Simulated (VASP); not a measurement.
# WSe2 (m.a) in VASP: single point with PBEsol+D4

Aim: the single point of WSe2 (m.a) with PBEsol+D4.

Program: VASP 6.6.1. These are calculated values, not measurements. Logs are shortened: lines on timing, memory, paths and dates and some standing lists are left out, and cuts for length are marked.

**1. The cell of the first run**

The cell holds a slab with vacuum, 3 atoms: a = 3.303 Å, b = 3.303 Å, c = 21.560 Å, α = 90.00°, β = 90.00°, γ = 120.00°.

**2. Single point, PBEsol+D4**

Contents of INCAR:

```
SYSTEM = WSe2
PREC = Accurate ; ENCUT = 400
EDIFF = 1E-6 ; ISMEAR = 0
SIGMA = 0.04 ; LREAL = .FALSE.
LASPH = .TRUE. ; NELM = 120
ALGO = Normal ; ISIF = 2
LWAVE = .FALSE. ; LCHARG = .FALSE.
LDIPOL = .TRUE. ; IDIPOL = 3
DIPOL = 0.5 0.5 0.426 ; GGA = PS
IVDW = 13 ; NBANDS = 20
GGA_COMPAT = .FALSE. ; NELMDL = -8
```

Contents of KPOINTS:

```
regular mesh
0
G
  12 12 1
  0 0 0
```

Contents of POSCAR:

```
WSe2
1.0
    3.3030850430      0.0000000000      0.0000000000
   -1.6515425215      2.8605555581      0.0000000000
    0.0000000000      0.0000000000     21.5600000000
Se W
2 1
Direct
    0.6666666667      0.3333333333      0.3489884036
    0.6666666667      0.3333333333      0.5027900084
    0.3333333333      0.6666666667      0.4258824101
```

Potentials or basis: VASP PAW PBE potentials, release 64 (Se, W_sv).

Command:

```sh
cat potpaw_PBE.64/Se/POTCAR potpaw_PBE.64/W_sv/POTCAR > POTCAR
mpirun -np 1 vasp_std > vasp.out
```

OUTCAR:

```text
SYSTEM = WSe2
   PREC = Accurate
   ENCUT = 400
   EDIFF = 1E-6
   ISMEAR = 0
   LREAL = .FALSE.
   LASPH = .TRUE.
   NELM = 120
   ISIF = 2
   GGA = PS
   IVDW = 13
   NELMDL = -8

 ion  position               nearest neighbor table
   1  0.667  0.333  0.349-   3 2.53   3 2.53   3 2.53
   2  0.667  0.333  0.503-   3 2.53   3 2.53   3 2.53
   3  0.333  0.667  0.426-   1 2.53   1 2.53   1 2.53   2 2.53   2 2.53   2 2.53

  LATTYP: Found a hexagonal cell.
 ALAT       =     3.3030850430
 C/A-ratio  =     6.5272312760

  Lattice vectors:

 A1 = (   3.3030850430,   0.0000000000,   0.0000000000)
 A2 = (  -1.6515425215,   2.8605555581,   0.0000000000)
 A3 = (   0.0000000000,   0.0000000000,  21.5600000000)

Analysis of symmetry for initial positions (statically):
=====================================================================
 Subroutine PRICEL returns:
 Original cell was already a primitive cell.

 Routine SETGRP: Setting up the symmetry group for a
 hexagonal supercell.

 Subroutine GETGRP returns: Found  6 space group operations
 (whereof  6 operations were pure point group operations)
 out of a pool of 24 trial point group operations.

The static configuration has the point symmetry C_3v.

Analysis of symmetry for dynamics (positions and initial velocities):
=====================================================================
 Subroutine PRICEL returns:
 Original cell was already a primitive cell.

 Routine SETGRP: Setting up the symmetry group for a
 hexagonal supercell.

 Subroutine GETGRP returns: Found  6 space group operations
 (whereof  6 operations were pure point group operations)
 out of a pool of 24 trial point group operations.

The dynamic configuration has the point symmetry C_3v.

 Subroutine INISYM returns: Found  6 space group operations
 (whereof  6 operations are pure point group operations),
 and found     1 'primitive' translations

----------------------------------------------------------------------------------------

                                     Primitive cell

  volume of cell :     203.7131

  direct lattice vectors                    reciprocal lattice vectors
     3.303085043  0.000000000  0.000000000     0.302747276  0.174791221  0.000000000
    -1.651542521  2.860555558  0.000000000     0.000000000  0.349582443  0.000000000
     0.000000000  0.000000000 21.560000000     0.000000000  0.000000000  0.046382189

  length of vectors
     3.303085043  3.303085043 21.560000000     0.349582443  0.349582443  0.046382189

  position of ions in fractional coordinates (direct lattice)
     0.666666667  0.333333333  0.348988404
     0.666666667  0.333333333  0.502790008
     0.333333333  0.666666667  0.425882410

  ion indices of the primitive-cell ions
   primitive index   ion index
                 1           1
                 2           2
                 3           3

----------------------------------------------------------------------------------------

 KPOINTS: regular mesh

Automatic generation of k-mesh.
 Grid dimensions read from file:
 generate k-points for:   12   12    1

 Generating k-lattice:

  Cartesian coordinates                     Fractional coordinates (reciprocal lattice)
     0.025228940  0.014565935  0.000000000     0.083333333  0.000000000  0.000000000
     0.000000000  0.029131870  0.000000000     0.000000000  0.083333333  0.000000000
     0.000000000  0.000000000  0.046382189     0.000000000  0.000000000  1.000000000

  Length of vectors
     0.029131870  0.029131870  0.046382189

  Shift w.r.t. Gamma in fractional coordinates (k-lattice)
     0.000000000  0.000000000  0.000000000

 Subroutine IBZKPT returns following result:
 ===========================================

 Found     19 irreducible k-points:

 Following reciprocal coordinates:
            Coordinates               Weight
  0.000000  0.000000  0.000000      1.000000
  0.083333  0.000000  0.000000      6.000000
  0.166667  0.000000  0.000000      6.000000
  0.250000  0.000000  0.000000      6.000000
  0.333333  0.000000  0.000000      6.000000
  0.416667 -0.000000  0.000000      6.000000
[... 11 lines left out ...]
  0.333333  0.250000  0.000000     12.000000
  0.333333  0.333333  0.000000      2.000000
   k-points           NKPTS =     19   k-points in BZ     NKDIM =     19   number of bands    NBANDS=     20
   number of dos      NEDOS =    301   number of ions     NIONS =      3
   total plane-waves  NPLWV =  82944
   dimension x,y,z NGX =    24 NGY =   24 NGZ =  144
   dimension x,y,z NGXF=    48 NGYF=   48 NGZF=  288
   ions per type =               2   1
   NGX,Y,Z   is equivalent  to a cutoff of  12.08, 12.08, 11.10 a.u.
   NGXF,Y,Z  is equivalent  to a cutoff of  24.16, 24.16, 22.21 a.u.
 SYSTEM =  WSe2
   PREC   = accura    normal or accurate (medium, high low for compatibility)
   ISTART =      0    job   : 0-new  1-cont  2-samecut
   ICHARG =      2    charge: 1-file 2-atom 10-const
   ISPIN  =      1    spin polarized calculation?
   LNONCOLLINEAR =      F non collinear calculations
   LSORBIT =      F    spin-orbit coupling
   LASPH  =      T    aspherical Exc in radial PAW
   ENCUT  =  400.0 eV  29.40 Ry    5.42 a.u.   5.39  5.39 35.16*2*pi/ulx,y,z
   NELM   =    120;   NELMIN=  2; NELMDL= -8     # of ELM steps
   EDIFF  = 0.1E-05   stopping-criterion for ELM
   LREAL  =      F    real-space projection
   EDIFFG = 0.1E-04   stopping-criterion for IOM
   NSW    =      0    number of steps for IOM
   IBRION =     -1    ionic relax: 0-MD 1-quasi-New 2-CG
   NFREE  =      0    steps in history (QN), initial steepest desc. (CG)
   ISIF   =      2    stress and relaxation
   ISYM   =      2    0-nonsym 1-usesym 2-fastsym
   POTIM  = 0.5000    time-step for ionic-motion
   TEBEG  =    0.0;   TEEND  =   0.0 temperature during run
   PSTRESS=    0.0 pullay stress
   NELECT =      26.0000    total number of electrons
   NUPDOWN=      -1.0000    fix difference up-down
   EMIN   =  10.00;   EMAX   =-10.00  energy-range for DOS
   EFERMI =   0.00;   METHOD = LEGACY
   ISMEAR =     0;   SIGMA  =   0.04  broadening in eV -4-tet -1-fermi 0-gaus
   EFERMI_NEDOS =   21; number of points for ismear=-14 and -15
   IALGO  =     38    algorithm
   IMIX   =      4    mixing-type and parameters
     AMIX     =   0.40;   BMIX     =  1.00
     AMIX_MAG =   1.60;   BMIX_MAG =  1.00
  volume/ion in A,a.u.               =      67.90       458.24
  Fermi-wavevector in a.u.,A,eV,Ry     =   0.824251  1.557609  9.243665  0.679390
  Thomas-Fermi vector in A             =   1.935904
   LORBIT       =      0    0 simple, 1 ext, 2 COOP (PROOUT), +10 PAW based schemes
   GGA     = PS    functional components
   LHFCALC =     F    Hartree Fock is set to
   AEXX    =    0.0000 exact exchange contribution
   IVDW    =    13    specifies the selected vdW correction
   LEPSILON=     F    determine dielectric tensor
   LRPA    =     F    only Hartree local field effects (RPA)
 non-spin polarized calculation
 Gauss-broadening in eV      SIGMA  =   0.04
  energy-cutoff  :      400.00
  volume of cell :      203.71
 maximum number of plane-waves:      3755
 NGX is ok and might be reduce to    24
   NGX = 11   NGY = 11   NGZ = 71

 dipolmoment           0.000000      0.000000      0.000016 electrons x Angstroem

 number of electron      25.9999997 magnetization

 dipolmoment           0.000000      0.000000     -0.000019 electrons x Angstroem

 Free energy of the ion-electron system (eV)
  ---------------------------------------------------
  ext. energy  EPLUGINS =         0.00000000
  ---------------------------------------------------
  free energy    TOTEN  =       -23.22647915 eV

  energy without entropy =      -23.22647915  energy(sigma->0) =      -23.22647915

 E-fermi :  -1.7052     XC(G=0):  -3.7305

 val. band max:       -1.9034803399   @ k =   0.3333   0.3333   0.0000
 cond. band min:      -0.3515334010   @ k =   0.3333   0.3333   0.0000
 fundamental gap:      1.5519469389
 Fermi energy:        -1.7052201177

 k-point     1 :       0.0000    0.0000    0.0000
  band No.  band energies     occupation
      1     -75.8739      2.00000
      2     -40.1162      2.00000
      3     -39.9996      2.00000
      4     -39.9996      2.00000
      5     -16.7128      2.00000
      6     -15.3888      2.00000
[... 12 lines left out ...]
     19       3.0218      0.00000
     20       3.2685      0.00000

 k-point     2 :       0.0833    0.0000    0.0000
  band No.  band energies     occupation
      1     -75.8733      2.00000
      2     -40.1132      2.00000
      3     -40.0150      2.00000
      4     -40.0032      2.00000
      5     -16.6085      2.00000
      6     -15.3382      2.00000
[... 12 lines left out ...]
     19       3.1591      0.00000
     20       3.5222      0.00000

 k-point     3 :       0.1667    0.0000    0.0000
  band No.  band energies     occupation
      1     -75.8715      2.00000
      2     -40.1052      2.00000
      3     -40.0567      2.00000
      4     -40.0130      2.00000
      5     -16.3097      2.00000
      6     -15.1937      2.00000
[... 12 lines left out ...]
     19       3.5451      0.00000
     20       4.0152      0.00000

 k-point     4 :       0.2500    0.0000    0.0000
  band No.  band energies     occupation
      1     -75.8690      2.00000
      2     -40.1133      2.00000
      3     -40.0942      2.00000
      4     -40.0263      2.00000
      5     -15.8607      2.00000
      6     -14.9789      2.00000
[... 314 lines left out ...]
 k-point    18 :       0.3333    0.2500    0.0000
  band No.  band energies     occupation
      1     -75.8632      2.00000
      2     -40.1861      2.00000
      3     -40.1178      2.00000
      4     -40.0680      2.00000
      5     -14.5198      2.00000
      6     -14.3418      2.00000
[... 12 lines left out ...]
     19       5.2093      0.00000
     20       6.5661      0.00000

 k-point    19 :       0.3333    0.3333    0.0000
  band No.  band energies     occupation
      1     -75.8629      2.00000
      2     -40.1690      2.00000
      3     -40.1443      2.00000
      4     -40.0666      2.00000
      5     -14.4321      2.00000
      6     -14.2963      2.00000
[... 12 lines left out ...]
     19       4.5363      0.00000
     20       6.8190      0.00000

------------------------ aborting loop because EDIFF is reached ----------------------------------------

 vacuum level on the upper side and lower side of the slab       (xc-potential included)        -0.183        -0.182

  DFT-D4 for vdW energy calculation

  Edisp (eV):   -0.56631

  FORCE on cell =-STRESS in cart. coord.  units (eV):
  Direction    XX          YY          ZZ          XY          YZ          ZX
  --------------------------------------------------------------------------------------
  -------------------------------------------------------------------------------------
  Total      -1.28488    -1.28488     0.16184     0.00000     0.00000     0.00000
  in kB     -10.10541   -10.10541     1.27286     0.00000     0.00000     0.00000
  external pressure =       -6.31 kB  Pullay stress =        0.00 kB

 VOLUME and BASIS-vectors are now :
 -----------------------------------------------------------------------------
  energy-cutoff  :      400.00
  volume of cell :      203.71
      direct lattice vectors                 reciprocal lattice vectors
     3.303085043  0.000000000  0.000000000     0.302747276  0.174791221  0.000000000
    -1.651542521  2.860555558  0.000000000     0.000000000  0.349582443  0.000000000
     0.000000000  0.000000000 21.560000000     0.000000000  0.000000000  0.046382189

 POSITION                                       TOTAL-FORCE (eV/Angst)
 -----------------------------------------------------------------------------------
      1.65154      0.95352      7.52419         0.000000     -0.000000     -0.058056
      1.65154      0.95352     10.84015        -0.000000     -0.000000      0.053859
     -0.00000      1.90704      9.18202        -0.000000      0.000000      0.004198
 -----------------------------------------------------------------------------------
    total drift:                                0.000000     -0.000000     -0.000457

  FREE ENERGIE OF THE ION-ELECTRON SYSTEM (eV)
  ---------------------------------------------------
  free  energy   TOTEN  =       -23.7927865198 eV

  energy  without entropy=      -23.7927865198  energy(sigma->0) =      -23.79278652

 vacuum level on the upper side and lower side of the slab         3.114         3.114
```

Wall time 2.5 min (1 thread of Intel Xeon 8259CL, shared host); peak memory 0.28 GiB.

What came out:

```
Free energy                : -23.7928 eV
Largest force              : 0.058 eV/Å
Band gap on the k mesh     : 1.55 eV, direct
Dispersion energy per atom : -0.189 eV
```

Forces in eV/Å, atoms in the order of the input:
```
Se   0.000  0.000 -0.058
Se   0.000  0.000  0.054
W    0.000  0.000  0.004
```

Levels at points of the mesh, in eV from the valence-band top:
```
           k point  band 11  band 12  band 13  band 14  band 15  band 16
(0.00, 0.00, 0.00)    -1.26    -1.26    -0.28     2.98     2.98     3.21
(0.50, 0.00, 0.00)    -2.07    -0.98    -0.94     2.40     2.79     3.76
```

Caveat: the PAW data sets were made with another functional, which shifts forces and pressure a little; spin-orbit coupling is left out, which moves the levels of the heavy elements.
